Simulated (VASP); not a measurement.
# Sn2C (P-3m1) in VASP: single point with PBE

Aim: the single point of Sn2C with PBE.

Everything below comes from runs of VASP 6.6.1. Logs are shortened: lines on timing, memory, paths and dates and some standing lists are left out, and cuts for length are marked.

### 1 The cell of the first run

It takes space group P-3m1 (No. 164, trigonal). Conventional cell: a = 3.547 Å, b = 3.547 Å, c = 11.503 Å, α = 90.00°, β = 90.00°, γ = 120.00°. Within 3.1 Å of Sn (site symmetry 3m) lie 3 C at 2.34 Å. Sn (site symmetry 3m) has 12 Sn at 3.27 to 3.55 Å and 3 C at 4.31 Å within 4.4 Å. Within 1.8 Å of C (site symmetry 3m) lie 1 C at 1.38 Å.

### 2 Single point, PBE

File INCAR:

```
PREC = Accurate
ENCUT = 600
EDIFF = 1E-6
ISMEAR = 0
SIGMA = 0.2
LREAL = False
LASPH = True
NELM = 120
ALGO = Normal
ISIF = 2
LWAVE = False
LCHARG = False
GGA = PE
NBANDS = 41
GGA_COMPAT = False
```

File KPOINTS:

```
regular mesh
0
Gamma
  5 5 2
```

File POSCAR:

```
Sn2C
1.0
    3.5474449076      0.0000000000      0.0000000000
   -1.7737224538      3.0721774085      0.0000000000
    0.0000000000      0.0000000000     11.5031038978
Sn C
4 2
Direct
    0.3333333333      0.6666666667      0.1579753747
    0.6666666667      0.3333333333      0.8420246253
    0.6666666667      0.3333333333      0.3894083382
    0.3333333333      0.6666666667      0.6105916618
    0.0000000000      0.0000000000      0.0600603392
    0.0000000000      0.0000000000      0.9399396608
```

Potentials or basis: VASP PAW PBE potentials, release 64 (Sn_d, C).

Command:

```
cat potpaw_PBE.64/Sn_d/POTCAR potpaw_PBE.64/C/POTCAR > POTCAR
mpirun -np 1 vasp_std > vasp.out
```

OUTCAR:

```text
PREC = Accurate
   ENCUT = 600
   EDIFF = 1E-6
   ISMEAR = 0
   LREAL = False
   LASPH = True
   NELM = 120
   ISIF = 2
   GGA = PE

 ion  position               nearest neighbor table
   1  0.333  0.667  0.158-   5 2.34   5 2.34   5 2.34   3 3.36   3 3.36   3 3.36
   2  0.667  0.333  0.842-   6 2.34   6 2.34   6 2.34   4 3.36   4 3.36   4 3.36
   3  0.667  0.333  0.389-   4 3.27   4 3.27   4 3.27   1 3.36   1 3.36   1 3.36
   4  0.333  0.667  0.611-   3 3.27   3 3.27   3 3.27   2 3.36   2 3.36   2 3.36
   5  0.000  0.000  0.060-   6 1.38   1 2.34   1 2.34   1 2.34
   6  0.000  0.000  0.940-   5 1.38   2 2.34   2 2.34   2 2.34

  LATTYP: Found a hexagonal cell.
 ALAT       =     3.5474449076
 C/A-ratio  =     3.2426448324

  Lattice vectors:

 A1 = (   3.5474449076,   0.0000000000,   0.0000000000)
 A2 = (  -1.7737224538,   3.0721774085,   0.0000000000)
 A3 = (   0.0000000000,   0.0000000000,  11.5031038978)

Analysis of symmetry for initial positions (statically):
=====================================================================
 Subroutine PRICEL returns:
 Original cell was already a primitive cell.

 Routine SETGRP: Setting up the symmetry group for a
 hexagonal supercell.

 Subroutine GETGRP returns: Found 12 space group operations
 (whereof 12 operations were pure point group operations)
 out of a pool of 24 trial point group operations.

The static configuration has the point symmetry D_3d.

Analysis of symmetry for dynamics (positions and initial velocities):
=====================================================================
 Subroutine PRICEL returns:
 Original cell was already a primitive cell.

 Routine SETGRP: Setting up the symmetry group for a
 hexagonal supercell.

 Subroutine GETGRP returns: Found 12 space group operations
 (whereof 12 operations were pure point group operations)
 out of a pool of 24 trial point group operations.

The dynamic configuration has the point symmetry D_3d.

 Subroutine INISYM returns: Found 12 space group operations
 (whereof 12 operations are pure point group operations),
 and found     1 'primitive' translations

----------------------------------------------------------------------------------------

                                     Primitive cell

  volume of cell :     125.3652

  direct lattice vectors                    reciprocal lattice vectors
[... 81 lines left out ...]
   LREAL  =      F    real-space projection
   EDIFFG = 0.1E-04   stopping-criterion for IOM
   NSW    =      0    number of steps for IOM
   IBRION =     -1    ionic relax: 0-MD 1-quasi-New 2-CG
   NFREE  =      0    steps in history (QN), initial steepest desc. (CG)
   ISIF   =      2    stress and relaxation
   ISYM   =      2    0-nonsym 1-usesym 2-fastsym
   POTIM  = 0.5000    time-step for ionic-motion
   TEBEG  =    0.0;   TEEND  =   0.0 temperature during run
   PSTRESS=    0.0 pullay stress
   NELECT =      64.0000    total number of electrons
   NUPDOWN=      -1.0000    fix difference up-down
   EMIN   =  10.00;   EMAX   =-10.00  energy-range for DOS
   EFERMI =   0.00;   METHOD = LEGACY
   ISMEAR =     0;   SIGMA  =   0.20  broadening in eV -4-tet -1-fermi 0-gaus
   EFERMI_NEDOS =   21; number of points for ismear=-14 and -15
   IALGO  =     38    algorithm
   IMIX   =      4    mixing-type and parameters
     AMIX     =   0.40;   BMIX     =  1.00
     AMIX_MAG =   1.60;   BMIX_MAG =  1.00
  volume/ion in A,a.u.               =      20.89       141.00
  Fermi-wavevector in a.u.,A,eV,Ry     =   1.308406  2.472529 23.292167  1.711926
  Thomas-Fermi vector in A             =   2.439075
   LORBIT       =      0    0 simple, 1 ext, 2 COOP (PROOUT), +10 PAW based schemes
   GGA     = PE    functional components
   LHFCALC =     F    Hartree Fock is set to
   AEXX    =    0.0000 exact exchange contribution
   IVDW    =     0    specifies the selected vdW correction
   LEPSILON=     F    determine dielectric tensor
   LRPA    =     F    only Hartree local field effects (RPA)
 non-spin polarized calculation
 Gauss-broadening in eV      SIGMA  =   0.20
  energy-cutoff  :      600.00
  volume of cell :      125.37
 maximum number of plane-waves:      4204
   NGX = 15   NGY = 15   NGZ = 45

 number of electron      64.0000009 magnetization

 Free energy of the ion-electron system (eV)
  ---------------------------------------------------
  ext. energy  EPLUGINS =         0.00000000
  ---------------------------------------------------
  free energy    TOTEN  =       -30.29503688 eV

  energy without entropy =      -30.23743968  energy(sigma->0) =      -30.26623828

 E-fermi :   7.8320     XC(G=0): -10.4017

 val. band max:        7.7064860207   @ k =   0.4000   0.2000   0.5000
 cond. band min:       7.9242949957   @ k =   0.4000   0.2000   0.5000
 fundamental gap:      0.2178089750
 Fermi energy:         7.8320319044

 k-point     1 :       0.0000    0.0000    0.0000
  band No.  band energies     occupation
      1     -13.8259      2.00000
      2     -13.8259      2.00000
      3     -13.8249      2.00000
      4     -13.8249      2.00000
      5     -13.8023      2.00000
      6     -13.7991      2.00000
[... 429 lines left out ...]
     40      13.0133      0.00000
     41      13.5285      0.00000

------------------------ aborting loop because EDIFF is reached ----------------------------------------

  FORCE on cell =-STRESS in cart. coord.  units (eV):
  Direction    XX          YY          ZZ          XY          YZ          ZX
  --------------------------------------------------------------------------------------
  -------------------------------------------------------------------------------------
  Total       -0.1163110     -0.1163110     -0.0131454      0.0000000     -0.0000000      0.0000000
  in kB       -1.4864644     -1.4864644     -0.1679988      0.0000000     -0.0000000      0.0000000
  external PRESSURE =      -1.0469759 kB  Pullay stress =       0.0000000 kB

 VOLUME and BASIS-vectors are now :
 -----------------------------------------------------------------------------
  energy-cutoff  :      600.00
  volume of cell :      125.37
      direct lattice vectors                 reciprocal lattice vectors
     3.547444908  0.000000000  0.000000000     0.281893032  0.162751018  0.000000000
    -1.773722454  3.072177408  0.000000000     0.000000000  0.325502036  0.000000000
     0.000000000  0.000000000 11.503103898     0.000000000  0.000000000  0.086933058

 POSITION                                       TOTAL-FORCE (eV/Angst)
 -----------------------------------------------------------------------------------
     -0.00000      2.04812      1.81721        -0.000000      0.000000      0.047544
      1.77372      1.02406      9.68590        -0.000000     -0.000000     -0.047544
      1.77372      1.02406      4.47940        -0.000000      0.000000      0.036278
     -0.00000      2.04812      7.02370         0.000000     -0.000000     -0.036278
      0.00000      0.00000      0.69088        -0.000000      0.000000      0.037213
      0.00000      0.00000     10.81222        -0.000000     -0.000000     -0.037213
 -----------------------------------------------------------------------------------
    total drift:                                0.000000     -0.000000      0.000000

  FREE ENERGIE OF THE ION-ELECTRON SYSTEM (eV)
  ---------------------------------------------------
  free  energy   TOTEN  =       -30.2950368803 eV

  energy  without entropy=      -30.2374396844  energy(sigma->0) =      -30.26623828
```

OSZICAR:

```text
N       E                     dE             d eps       ncg     rms          rms(c)
DAV:   1     0.690667229902E+03    0.69067E+03   -0.33390E+04   876   0.257E+03
DAV:   2     0.772592458348E+02   -0.61341E+03   -0.59246E+03   820   0.655E+02
DAV:   3    -0.264007536443E+02   -0.10366E+03   -0.10022E+03   938   0.215E+02
DAV:   4    -0.335649566755E+02   -0.71642E+01   -0.68386E+01  1012   0.553E+01
DAV:   5    -0.337980761951E+02   -0.23312E+00   -0.23281E+00  1047   0.102E+01    0.101E+01
DAV:   6    -0.311730346848E+02    0.26250E+01   -0.20489E+01  1395   0.367E+01    0.540E+00
DAV:   7    -0.303048552592E+02    0.86818E+00   -0.79028E+00  1035   0.104E+01    0.321E+00
DAV:   8    -0.302967302892E+02    0.81250E-02   -0.78755E-01  1096   0.409E+00    0.146E+00
DAV:   9    -0.302953762377E+02    0.13541E-02   -0.88828E-02  1213   0.306E+00    0.416E-01
DAV:  10    -0.302947564953E+02    0.61974E-03   -0.11095E-02  1255   0.162E+00    0.150E-01
DAV:  11    -0.302950773758E+02   -0.32088E-03   -0.50947E-03  1178   0.107E+00    0.802E-02
DAV:  12    -0.302950105245E+02    0.66851E-04   -0.20335E-03  1119   0.685E-01    0.338E-02
DAV:  13    -0.302950337787E+02   -0.23254E-04   -0.30195E-04  1000   0.129E-01    0.165E-02
DAV:  14    -0.302950370066E+02   -0.32279E-05   -0.17803E-05  1014   0.594E-02    0.621E-03
DAV:  15    -0.302950368803E+02    0.12632E-06   -0.64459E-06   887   0.729E-02
   1 F= -.30295037E+02 E0= -.30266238E+02  d E =-.575972E-01
```

Run time: 79 s. Hardware: 1 thread of Intel Xeon (Emerald Rapids), shared host; peak memory 0.27 GiB.

Results:

| Quantity | Value |
| --- | --- |
| Free energy | -30.2950 eV |
| Pressure | -0.1 GPa |
| Largest force | 0.048 eV/Å |
| Band gap on the k mesh | zero (bands 32 and 33 overlap by 2.90 eV) |

Forces in eV/Å, atoms in the order of the input:
```
Sn   0.000  0.000  0.048
Sn   0.000  0.000 -0.048
Sn   0.000  0.000  0.036
Sn   0.000  0.000 -0.036
C    0.000  0.000  0.037
C    0.000  0.000 -0.037
```

Stress tensor (GPa, compression positive):
```
-0.15  0.00  0.00
 0.00 -0.15  0.00
 0.00  0.00 -0.02
```

Caveat: the k points lie up to 0.41 Å⁻¹ apart, too coarse for converged energies and pressures of a metal; spin-orbit coupling is left out, which moves the levels of the heavy elements.

The gap in the log of VASP goes by the Fermi energy; the results here count the filled bands.